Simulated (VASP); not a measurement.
# MgH2 (P1) in VASP: relaxation of the atoms with r2SCAN

Aim: the relaxation of the atoms of MgH2 with r2SCAN.

All numbers are computed with VASP 6.6.1; they aren't measurements. Logs are shortened: lines on timing, memory, paths and dates and some standing lists are left out, and cuts for length are marked.

## Step 1: The cell of the first run

The typed cell holds 12 atoms: a = 4.479 Å, b = 5.393 Å, c = 4.896 Å, α = 90.00°, β = 90.00°, γ = 90.00°.

## Step 2: Relaxation of the atoms, r2SCAN (atoms moved at random)

Contents of INCAR:

```
SYSTEM = MgH2
METAGGA = R2SCAN ; ISMEAR = 0
SIGMA = 0.03 ; LWAVE = .False.
LCHARG = .False. ; ISIF = 2
NSW = 120 ; PREC = Accurate
LASPH = .True. ; LREAL = .False.
ALGO = Normal ; EDIFF = 1E-7
NELM = 120 ; GGA_COMPAT = .False.
IBRION = 2 ; EDIFFG = -0.002
NELMIN = 4 ; ENCUT = 500
EFERMI = MIDGAP ; LMIXTAU = .True.
```

Contents of KPOINTS:

```
Automatic mesh
0
Gamma
  5 4 5
  0 0 0
```

Contents of POSCAR:

```
MgH2
1.0
    4.4790718700      0.0000000000      0.0000000000
    0.0000000000      5.3926223400      0.0000000000
    0.0000000000      0.0000000000      4.8955037800
Mg H
4 8
Direct
    0.0039080000      0.3351050000      0.7496070000
    0.4970100000      0.1693250000      0.2464270000
   -0.0009450000      0.6595640000      0.2521080000
    0.4932260000      0.8318640000      0.7532470000
    0.2688190000      0.1167340000      0.5842010000
    0.7846370000      0.3872060000      0.4165550000
    0.2314860000      0.3831890000      0.0812940000
    0.7244720000      0.1108860000      0.9188770000
    0.2782120000      0.8924010000      0.0770010000
    0.7790320000      0.6179250000      0.9177410000
    0.2249790000      0.6070250000      0.5827050000
    0.7132290000      0.8920330000      0.4126600000
```

Potentials or basis: VASP PAW PBE potentials, release 64 (Mg, H).

Command:

```bash
> cat potpaw_PBE.64/Mg/POTCAR potpaw_PBE.64/H/POTCAR > POTCAR
> mpirun -np 1 vasp_std > vasp.out
```

OUTCAR:

```text
SYSTEM = MgH2
   METAGGA = R2SCAN
   ISMEAR = 0
   ISIF = 2
   NSW = 120
   PREC = Accurate
   LASPH = .True.
   LREAL = .False.
   EDIFF = 1E-7
   NELM = 120
   IBRION = 2
   EDIFFG = -0.002
   NELMIN = 4
   ENCUT = 500
   EFERMI = MIDGAP

 ion  position               nearest neighbor table
   1  0.004  0.335  0.750-   5 1.86   6 1.92   8 1.93   7 1.93  11 1.95  10 2.00   3 3.00   3 3.02
                             2 3.40   2 3.43   2 3.45   4 3.46   2 3.47   4 3.49   4 3.52   4 3.55
   2  0.497  0.169  0.246-   7 1.84   8 1.93   6 1.93  12 1.96   5 1.96   9 1.97   4 3.02   4 3.08
                             1 3.40   1 3.43   1 3.45   3 3.46   1 3.47   3 3.47   3 3.54   3 3.55
   3  0.999  0.660  0.252-  10 1.92  11 1.93   6 1.93  12 1.96   9 1.97   7 2.00   1 3.00   1 3.02
                             4 3.42   4 3.43   4 3.46   2 3.46   4 3.47   2 3.47   2 3.54   2 3.55
   4  0.493  0.832  0.753-   9 1.88  11 1.90  10 1.90  12 1.96   8 2.00   5 2.01   2 3.02   2 3.08
                             3 3.42   3 3.43   3 3.46   1 3.46   3 3.47   1 3.49   1 3.52   1 3.55
   5  0.269  0.117  0.584-   1 1.86   2 1.96   4 2.01
   6  0.785  0.387  0.417-   1 1.92   3 1.93   2 1.93
   7  0.231  0.383  0.081-   2 1.84   1 1.93   3 2.00
   8  0.724  0.111  0.919-   2 1.93   1 1.93   4 2.00
   9  0.278  0.892  0.077-   4 1.88   3 1.97   2 1.97
  10  0.779  0.618  0.918-   4 1.90   3 1.92   1 2.00
  11  0.225  0.607  0.583-   4 1.90   3 1.93   1 1.95
  12  0.713  0.892  0.413-   3 1.96   2 1.96   4 1.96

  LATTYP: Found a simple orthorhombic cell.
 ALAT       =     4.4790718700
 B/A-ratio  =     1.0929728127
 C/A-ratio  =     1.2039597704

  Lattice vectors:

 A1 = (  -4.4790718700,   0.0000000000,   0.0000000000)
 A2 = (   0.0000000000,   0.0000000000,   4.8955037800)
 A3 = (   0.0000000000,   5.3926223400,   0.0000000000)

Analysis of symmetry for initial positions (statically):
=====================================================================
 Subroutine PRICEL returns:
 Original cell was already a primitive cell.

 Routine SETGRP: Setting up the symmetry group for a
 simple orthorhombic supercell.

 Subroutine GETGRP returns: Found  1 space group operations
 (whereof  1 operations were pure point group operations)
 out of a pool of  8 trial point group operations.

The static configuration has the point symmetry C_1 .

Analysis of symmetry for dynamics (positions and initial velocities):
=====================================================================
 Subroutine PRICEL returns:
 Original cell was already a primitive cell.

 Routine SETGRP: Setting up the symmetry group for a
 simple orthorhombic supercell.

 Subroutine GETGRP returns: Found  1 space group operations
[... 162 lines left out ...]
 Gauss-broadening in eV      SIGMA  =   0.03
  energy-cutoff  :      500.00
  volume of cell :      118.25
 maximum number of plane-waves:      3024
 NGX is ok and might be reduce to    36

--------------------------------------- Ionic step        1  -------------------------------------------

 number of electron      15.9999999 magnetization

 Free energy of the ion-electron system (eV)
  ---------------------------------------------------
  ext. energy  EPLUGINS =         0.00000000
  ---------------------------------------------------
  free energy    TOTEN  =       -47.37231820 eV

  energy without entropy =      -47.37231820  energy(sigma->0) =      -47.37231820

------------------------ aborting loop because EDIFF is reached ----------------------------------------

  FORCE on cell =-STRESS in cart. coord.  units (eV):
  Direction    XX          YY          ZZ          XY          YZ          ZX
  --------------------------------------------------------------------------------------
  -------------------------------------------------------------------------------------
  Total       -0.0446420     -0.0511558      0.0297383     -0.1695456      0.0557939      0.2297845
  in kB       -0.6048794     -0.6931391      0.4029403     -2.2972683      0.7559832      3.1134791
  external PRESSURE =      -0.2983594 kB  Pullay stress =       0.0000000 kB
[... 119 lines left out ...]
  FREE ENERGIE OF THE ION-ELECTRON SYSTEM (eV)
  ---------------------------------------------------
  free  energy   TOTEN  =       -47.4163838380 eV

  energy  without entropy=      -47.4163838380  energy(sigma->0) =      -47.41638384

[... ionic steps 4 to 17 ...]

--------------------------------------- Ionic step       18  -------------------------------------------

 number of electron      15.9999995 magnetization

------------------------ aborting loop because EDIFF is reached ----------------------------------------
[... 87 lines left out ...]
--------------------------------------- Ionic step       20  -------------------------------------------

 number of electron      15.9999995 magnetization

 Free energy of the ion-electron system (eV)
  ---------------------------------------------------
  ext. energy  EPLUGINS =         0.00000000
  ---------------------------------------------------
  free energy    TOTEN  =       -47.42523956 eV

  energy without entropy =      -47.42523956  energy(sigma->0) =      -47.42523956

 E-fermi :   1.5957     XC(G=0):  -8.8258

 val. band max:       -0.5575726876   @ k =   0.0000   0.0000   0.0000
 cond. band min:       3.7490672531   @ k =   0.4000   0.0000   0.0000
 fundamental gap:      4.3066399407
 Fermi energy:         1.5957472827

 k-point     1 :       0.0000    0.0000    0.0000
  band No.  band energies     occupation
      1      -7.4172      2.00000
      2      -3.5264      2.00000
      3      -3.0864      2.00000
      4      -2.6655      2.00000
      5      -2.4552      2.00000
      6      -1.4066      2.00000
      7      -0.8103      2.00000
      8      -0.5576      2.00000
      9       3.8401      0.00000
     10       4.5221      0.00000
     11       6.0594      0.00000
     12       6.6665      0.00000
     13       6.8788      0.00000
     14       7.2543      0.00000
[... 401 lines left out ...]
      2      -4.7010      2.00000
      3      -3.4381      2.00000
      4      -2.9643      2.00000
      5      -2.4917      2.00000
      6      -2.1743      2.00000
      7      -1.4786      2.00000
      8      -1.1629      2.00000
      9       4.7709      0.00000
     10       5.0754      0.00000
     11       5.5817      0.00000
     12       5.8459      0.00000
     13       6.5463      0.00000
     14       7.5090      0.00000
     15       8.2423      0.00000

 [... further k-points ...]
[... 5 lines left out ...]
  --------------------------------------------------------------------------------------
  -------------------------------------------------------------------------------------
  Total       -0.3079858     -0.1900614     -0.2013198      0.0004911      0.0002862     -0.0003128
  in kB       -4.1730721     -2.5752475     -2.7277938      0.0066548      0.0038782     -0.0042389
  external PRESSURE =      -3.1587045 kB  Pullay stress =       0.0000000 kB
[... 27 lines left out ...]
  FREE ENERGIE OF THE ION-ELECTRON SYSTEM (eV)
  ---------------------------------------------------
  free  energy   TOTEN  =       -47.4252395644 eV

  energy  without entropy=      -47.4252395644  energy(sigma->0) =      -47.42523956

 reached required accuracy - stopping structural energy minimisation
```

CONTCAR:

```text
MgH2
   1.00000000000000
     4.4790718700000003    0.0000000000000000    0.0000000000000000
     0.0000000000000000    5.3926223400000000    0.0000000000000000
     0.0000000000000000    0.0000000000000000    4.8955037800000003
  Mg              H
     4     8
Direct
     0.9998356857761825    0.3343857822183793    0.7493672052090830
     0.4998611103787580    0.1661700474946941    0.2493661145725357
     0.9998339691141679    0.6661806653140825    0.2493688875337337
     0.4998196550154887    0.8343826465155383    0.7493577479568492
     0.2719882975456182    0.1102467659798915    0.5797581636281756
     0.7720017786667450    0.3902667500159215    0.4189647019058935
     0.2276797659254657    0.3903109881350895    0.0797712041371972
     0.7277274059917447    0.1102397364409268    0.9189929233166394
     0.2719829431236142    0.8903262214023919    0.0797499846298939
     0.7719917715487752    0.6102628853192652    0.9189900656589783
     0.2276986890051352    0.6102334440524411    0.5797594398386117
     0.7276439279083083    0.8902510671113830    0.4189765616124106

  0.00000000E+00  0.00000000E+00  0.00000000E+00
  0.00000000E+00  0.00000000E+00  0.00000000E+00
  0.00000000E+00  0.00000000E+00  0.00000000E+00
  0.00000000E+00  0.00000000E+00  0.00000000E+00
  0.00000000E+00  0.00000000E+00  0.00000000E+00
  0.00000000E+00  0.00000000E+00  0.00000000E+00
  0.00000000E+00  0.00000000E+00  0.00000000E+00
  0.00000000E+00  0.00000000E+00  0.00000000E+00
  0.00000000E+00  0.00000000E+00  0.00000000E+00
  0.00000000E+00  0.00000000E+00  0.00000000E+00
  0.00000000E+00  0.00000000E+00  0.00000000E+00
  0.00000000E+00  0.00000000E+00  0.00000000E+00
```

Run time: 26 min. Hardware: 1 thread of Intel Xeon 6975P-C (Granite Rapids), shared host; peak memory 0.27 GiB.

What came out:

| Quantity | Value |
| --- | --- |
| Free energy | -47.4252 eV |
| Energy gained by relaxing | 4.4 meV/atom |
| Ionic steps | 20 |
| Pressure after relaxing | -0.3 GPa |
| Band gap on the k mesh | 4.31 eV (least direct gap 4.40 eV) |

Step by step:
```tsv
step	energy change (eV)	largest force (eV/Å)	pressure (GPa)
1	0.0000	0.3553	-0.03
2	-0.0310	0.2086	-0.13
3	-0.0441	0.1414	-0.18
4	-0.0475	0.0968	-0.19
5	-0.0501	0.0550	-0.22
6	-0.0512	0.0425	-0.23
7	-0.0520	0.0332	-0.26
8	-0.0524	0.0205	-0.28
9	-0.0525	0.0304	-0.29
10	-0.0528	0.0146	-0.31
11	-0.0528	0.0133	-0.31
12	-0.0529	0.0079	-0.32
13	-0.0529	0.0082	-0.32
14	-0.0529	0.0048	-0.32
15	-0.0529	0.0049	-0.32
16	-0.0529	0.0025	-0.32
17	-0.0529	0.0035	-0.32
18	-0.0529	0.0020	-0.32
19	-0.0529	0.0024	-0.32
20	-0.0529	0.0008	-0.32
```

Final structure:
```
Mg H
1.0
     4.47907    0.00000    0.00000
     0.00000    5.39262    0.00000
     0.00000    0.00000    4.89550
Mg H
4 8
Direct
  0.99984 0.33439 0.74937
  0.49986 0.16617 0.24937
  0.99983 0.66618 0.24937
  0.49982 0.83438 0.74936
  0.27199 0.11025 0.57976
  0.77200 0.39027 0.41896
  0.22768 0.39031 0.07977
  0.72773 0.11024 0.91899
  0.27198 0.89033 0.07975
  0.77199 0.61026 0.91899
  0.22770 0.61023 0.57976
  0.72764 0.89025 0.41898
```

Caveat: the cell differs from its parent crystal (atoms moved at random); the PAW data sets were made with another functional, which shifts forces and pressure a little. A k mesh can miss the band edges.
